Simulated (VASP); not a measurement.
# Cr (Fd-3m) in VASP: single point with PBE

Aim: the single point of Cr with PBE.

Program: VASP 6.6.1. These are calculated values, not measurements. Logs are shortened: lines on timing, memory, paths and dates and some standing lists are left out, and cuts for length are marked.

**1. The cell of the first run**

The structure is cubic, space group Fd-3m (No. 227). The conventional cell has a = 5.130 Å, b = 5.130 Å, c = 5.130 Å, α = 90.00°, β = 90.00°, γ = 90.00°. Within 2.9 Å of Cr (site symmetry -43m) lie 4 Cr at 2.22 Å.

This isn't the form of Cr at room conditions, which is bcc.

**2. Single point, PBE**

Input file INCAR:

```
ALGO = Normal ; EDIFF = 1E-6
ENCUT = 500 ; GGA = PE
GGA_COMPAT = False ; ISIF = 2
ISMEAR = -1 ; LASPH = True
LCHARG = True ; LELF = True
LREAL = False ; LVHAR = True
LWAVE = False ; NBANDS = 19
NELM = 120 ; PREC = Accurate
SIGMA = 0.06122561905347299
```

Input file KPOINTS:

```
k-points
0
Gamma
  37 37 37
```

Input file POSCAR:

```
Cr
1.0
    0.0000000000      2.5651500735      2.5651500735
    2.5651500735      0.0000000000      2.5651500735
    2.5651500735      2.5651500735      0.0000000000
Cr
2
Direct
    0.0000000000      0.0000000000      0.0000000000
    0.2500000000      0.2500000000      0.2500000000
```

Potentials or basis: VASP PAW PBE potentials, release 64 (Cr_pv).

Launch:

```bash
cat potpaw_PBE.64/Cr_pv/POTCAR > POTCAR
mpirun -np 1 vasp_std > vasp.out
```

OUTCAR:

```text
EDIFF = 1E-6
   ENCUT = 500
   GGA = PE
   ISIF = 2
   ISMEAR = -1
   LASPH = True
   LREAL = False
   NELM = 120
   PREC = Accurate

 ion  position               nearest neighbor table
   1  0.000  0.000  0.000-   2 2.22   2 2.22   2 2.22   2 2.22
   2  0.250  0.250  0.250-   1 2.22   1 2.22   1 2.22   1 2.22

  LATTYP: Found a face centered cubic cell.
 ALAT       =     5.1303001470

  Lattice vectors:

 A1 = (   0.0000000000,   2.5651500735,   2.5651500735)
 A2 = (   2.5651500735,   0.0000000000,   2.5651500735)
 A3 = (   2.5651500735,   2.5651500735,   0.0000000000)

Analysis of symmetry for initial positions (statically):
=====================================================================
 Subroutine PRICEL returns:
 Original cell was already a primitive cell.

 Routine SETGRP: Setting up the symmetry group for a
 face centered cubic supercell.

 Subroutine GETGRP returns: Found 48 space group operations
 (whereof 24 operations were pure point group operations)
 out of a pool of 48 trial point group operations.

The static configuration has the point symmetry T_d .
 The point group associated with its full space group is O_h .

Analysis of symmetry for dynamics (positions and initial velocities):
=====================================================================
 Subroutine PRICEL returns:
 Original cell was already a primitive cell.

 Routine SETGRP: Setting up the symmetry group for a
 face centered cubic supercell.

 Subroutine GETGRP returns: Found 48 space group operations
 (whereof 24 operations were pure point group operations)
 out of a pool of 48 trial point group operations.

The dynamic configuration has the point symmetry T_d .
 The point group associated with its full space group is O_h .

 Subroutine INISYM returns: Found 48 space group operations
 (whereof 24 operations are pure point group operations),
 and found     1 'primitive' translations

----------------------------------------------------------------------------------------

                                     Primitive cell

  volume of cell :      33.7573

  direct lattice vectors                    reciprocal lattice vectors
     0.000000000  2.565150073  2.565150073    -0.194920369  0.194920369  0.194920369
     2.565150073  0.000000000  2.565150073     0.194920369 -0.194920369  0.194920369
     2.565150073  2.565150073  0.000000000     0.194920369  0.194920369 -0.194920369

  length of vectors
     3.627670023  3.627670023  3.627670023     0.337611983  0.337611983  0.337611983

  position of ions in fractional coordinates (direct lattice)
     0.000000000  0.000000000  0.000000000
     0.250000000  0.250000000  0.250000000

  ion indices of the primitive-cell ions
   primitive index   ion index
                 1           1
                 2           2

----------------------------------------------------------------------------------------

 KPOINTS: k-points

Automatic generation of k-mesh.
 Grid dimensions read from file:
 generate k-points for:   37   37   37

 Generating k-lattice:

  Cartesian coordinates                     Fractional coordinates (reciprocal lattice)
    -0.005268118  0.005268118  0.005268118     0.027027027  0.000000000  0.000000000
     0.005268118 -0.005268118  0.005268118     0.000000000  0.027027027  0.000000000
     0.005268118  0.005268118 -0.005268118     0.000000000  0.000000000  0.027027027

  Length of vectors
     0.009124648  0.009124648  0.009124648

  Shift w.r.t. Gamma in fractional coordinates (k-lattice)
     0.000000000  0.000000000  0.000000000

 Subroutine IBZKPT returns following result:
 ===========================================

 Found   1330 irreducible k-points:

 Following reciprocal coordinates:
            Coordinates               Weight
  0.000000  0.000000  0.000000      1.000000
  0.027027  0.000000  0.000000      8.000000
  0.054054  0.000000  0.000000      8.000000
  0.081081  0.000000  0.000000      8.000000
  0.108108  0.000000  0.000000      8.000000
  0.135135  0.000000  0.000000      8.000000
[... 16 lines left out ...]
  0.108108  0.027027  0.000000     24.000000
  0.135135  0.027027  0.000000     24.000000
 [... further k-points ...]
   k-points           NKPTS =   1330   k-points in BZ     NKDIM =   1330   number of bands    NBANDS=     19
   number of dos      NEDOS =    301   number of ions     NIONS =      2
   total plane-waves  NPLWV =  21952
   dimension x,y,z NGX =    28 NGY =   28 NGZ =   28
   dimension x,y,z NGXF=    56 NGYF=   56 NGZF=   56
   ions per type =               2
   NGX,Y,Z   is equivalent  to a cutoff of  12.83, 12.83, 12.83 a.u.
   NGXF,Y,Z  is equivalent  to a cutoff of  25.66, 25.66, 25.66 a.u.
 SYSTEM =  unknown system
   PREC   = accura    normal or accurate (medium, high low for compatibility)
   ISTART =      0    job   : 0-new  1-cont  2-samecut
   ICHARG =      2    charge: 1-file 2-atom 10-const
   ISPIN  =      1    spin polarized calculation?
   LNONCOLLINEAR =      F non collinear calculations
   LSORBIT =      F    spin-orbit coupling
   LASPH  =      T    aspherical Exc in radial PAW
   ENCUT  =  500.0 eV  36.75 Ry    6.06 a.u.   6.61  6.61  6.61*2*pi/ulx,y,z
   NELM   =    120;   NELMIN=  2; NELMDL= -5     # of ELM steps
   EDIFF  = 0.1E-05   stopping-criterion for ELM
   LREAL  =      F    real-space projection
   EDIFFG = 0.1E-04   stopping-criterion for IOM
   NSW    =      0    number of steps for IOM
   IBRION =     -1    ionic relax: 0-MD 1-quasi-New 2-CG
   NFREE  =      0    steps in history (QN), initial steepest desc. (CG)
   ISIF   =      2    stress and relaxation
   ISYM   =      2    0-nonsym 1-usesym 2-fastsym
   POTIM  = 0.5000    time-step for ionic-motion
   TEBEG  =    0.0;   TEEND  =   0.0 temperature during run
   PSTRESS=    0.0 pullay stress
   NELECT =      24.0000    total number of electrons
   NUPDOWN=      -1.0000    fix difference up-down
   EMIN   =  10.00;   EMAX   =-10.00  energy-range for DOS
   EFERMI =   0.00;   METHOD = LEGACY
   ISMEAR =    -1;   SIGMA  =   0.06  broadening in eV -4-tet -1-fermi 0-gaus
   EFERMI_NEDOS =   21; number of points for ismear=-14 and -15
   IALGO  =     38    algorithm
   IMIX   =      4    mixing-type and parameters
     AMIX     =   0.40;   BMIX     =  1.00
     AMIX_MAG =   1.60;   BMIX_MAG =  1.00
  volume/ion in A,a.u.               =      16.88       113.90
  Fermi-wavevector in a.u.,A,eV,Ry     =   1.461131  2.761137 29.047127  2.134904
  Thomas-Fermi vector in A             =   2.577499
   LORBIT       =      0    0 simple, 1 ext, 2 COOP (PROOUT), +10 PAW based schemes
   GGA     = PE    functional components
   LHFCALC =     F    Hartree Fock is set to
   AEXX    =    0.0000 exact exchange contribution
   IVDW    =     0    specifies the selected vdW correction
   LEPSILON=     F    determine dielectric tensor
   LRPA    =     F    only Hartree local field effects (RPA)
 non-spin polarized calculation
  energy-cutoff  :      500.00
  volume of cell :       33.76
 maximum number of plane-waves:       885
   NGX = 13   NGY = 13   NGZ = 13

 number of electron      23.9999992 magnetization

 Free energy of the ion-electron system (eV)
  ---------------------------------------------------
  ext. energy  EPLUGINS =         0.00000000
  ---------------------------------------------------
  free energy    TOTEN  =       -14.74031997 eV

  energy without entropy =      -14.68787796  energy(sigma->0) =      -14.71409897

 E-fermi :   6.0563     XC(G=0): -11.2218

 val. band max:        6.0559367407   @ k =  -0.2703   0.0811   0.0000
 cond. band min:       6.0574396094   @ k =  -0.4324   0.4054   0.0000
 fundamental gap:      0.0015028686
 Fermi energy:         6.0562608032

 k-point     1 :       0.0000    0.0000    0.0000
  band No.  band energies     occupation
      1     -36.5818      2.00000
      2     -36.5818      2.00000
      3     -36.5818      2.00000
      4     -35.8222      2.00000
      5     -35.8222      2.00000
      6     -35.8222      2.00000
[... 11 lines left out ...]
     18      14.3996      0.00000
     19      14.4006      0.00000

 k-point     2 :       0.0270    0.0000    0.0000
  band No.  band energies     occupation
      1     -36.5825      2.00000
      2     -36.5825      2.00000
      3     -36.5818      2.00000
      4     -35.8224      2.00000
      5     -35.8214      2.00000
      6     -35.8214      2.00000
[... 11 lines left out ...]
     18      14.3997      0.00000
     19      14.4006      0.00000

 k-point     3 :       0.0541    0.0000    0.0000
  band No.  band energies     occupation
      1     -36.5847      2.00000
      2     -36.5847      2.00000
      3     -36.5818      2.00000
      4     -35.8228      2.00000
      5     -35.8192      2.00000
      6     -35.8192      2.00000
[... 11 lines left out ...]
     18      14.3997      0.00000
     19      14.4006      0.00000

 k-point     4 :       0.0811    0.0000    0.0000
  band No.  band energies     occupation
      1     -36.5882      2.00000
      2     -36.5882      2.00000
      3     -36.5819      2.00000
      4     -35.8235      2.00000
      5     -35.8157      2.00000
      6     -35.8157      2.00000
[... 11 lines left out ...]
     18      14.3997      0.00000
     19      14.4006      0.00000

 k-point     5 :       0.1081    0.0000    0.0000
  band No.  band energies     occupation
      1     -36.5929      2.00000
      2     -36.5929      2.00000
      3     -36.5820      2.00000
      4     -35.8244      2.00000
      5     -35.8109      2.00000
      6     -35.8109      2.00000
[... 11 lines left out ...]
     18      14.3996      0.00000
     19      14.4006      0.00000
[... 334 lines left out ...]
      2     -36.5855      2.00000
      3     -36.5795      2.00000
      4     -35.8250      2.00000
      5     -35.8185      2.00000
      6     -35.8182      2.00000
[... 11 lines left out ...]
     18      14.3997      0.00000
     19      14.4006      0.00000

 k-point    22 :       0.0811    0.0270    0.0000
  band No.  band energies     occupation
      1     -36.5894      2.00000
      2     -36.5885      2.00000
      3     -36.5790      2.00000
      4     -35.8261      2.00000
      5     -35.8155      2.00000
      6     -35.8145      2.00000
[... 11 lines left out ...]
     18      14.3997      0.00000
     19      14.4006      0.00000

 k-point    23 :       0.1081    0.0270    0.0000
  band No.  band energies     occupation
      1     -36.5943      2.00000
      2     -36.5926      2.00000
      3     -36.5787      2.00000
      4     -35.8272      2.00000
      5     -35.8115      2.00000
      6     -35.8096      2.00000
[... 11 lines left out ...]
     18      14.3996      0.00000
     19      14.4006      0.00000

 k-point    24 :       0.1351    0.0270    0.0000
  band No.  band energies     occupation
      1     -36.6001      2.00000
      2     -36.5977      2.00000
      3     -36.5786      2.00000
      4     -35.8284      2.00000
      5     -35.8063      2.00000
      6     -35.8037      2.00000
[... 11 lines left out ...]
     18      14.3996      0.00000
     19      14.4005      0.00000

 [... further k-points ...]
[... 5 lines left out ...]
  --------------------------------------------------------------------------------------
  -------------------------------------------------------------------------------------
  Total       -0.4069391     -0.4069391     -0.4069391     -0.0000000      0.0000000     -0.0000000
  in kB      -19.3139774    -19.3139774    -19.3139774     -0.0000000      0.0000000     -0.0000000
  external PRESSURE =     -19.3139774 kB  Pullay stress =       0.0000000 kB

 VOLUME and BASIS-vectors are now :
 -----------------------------------------------------------------------------
  energy-cutoff  :      500.00
  volume of cell :       33.76
      direct lattice vectors                 reciprocal lattice vectors
     0.000000000  2.565150073  2.565150073    -0.194920369  0.194920369  0.194920369
     2.565150073  0.000000000  2.565150073     0.194920369 -0.194920369  0.194920369
     2.565150073  2.565150073  0.000000000     0.194920369  0.194920369 -0.194920369

 POSITION                                       TOTAL-FORCE (eV/Angst)
 -----------------------------------------------------------------------------------
      0.00000      0.00000      0.00000        -0.000000     -0.000000     -0.000000
      1.28258      1.28258      1.28258         0.000000      0.000000      0.000000
 -----------------------------------------------------------------------------------
    total drift:                                0.000000      0.000000      0.000000

  FREE ENERGIE OF THE ION-ELECTRON SYSTEM (eV)
  ---------------------------------------------------
  free  energy   TOTEN  =       -14.7403199718 eV

  energy  without entropy=      -14.6878779647  energy(sigma->0) =      -14.71409897
```

It took 15 min on 1 thread of Oxide Virtual Turin-like, shared host; peak memory 0.66 GiB.

Results:

```
Free energy            : -14.7403 eV
Pressure               : -1.9 GPa
Band gap on the k mesh : zero (bands 12 and 13 overlap by 0.61 eV)
```

Caveat: the run has no spin polarisation.
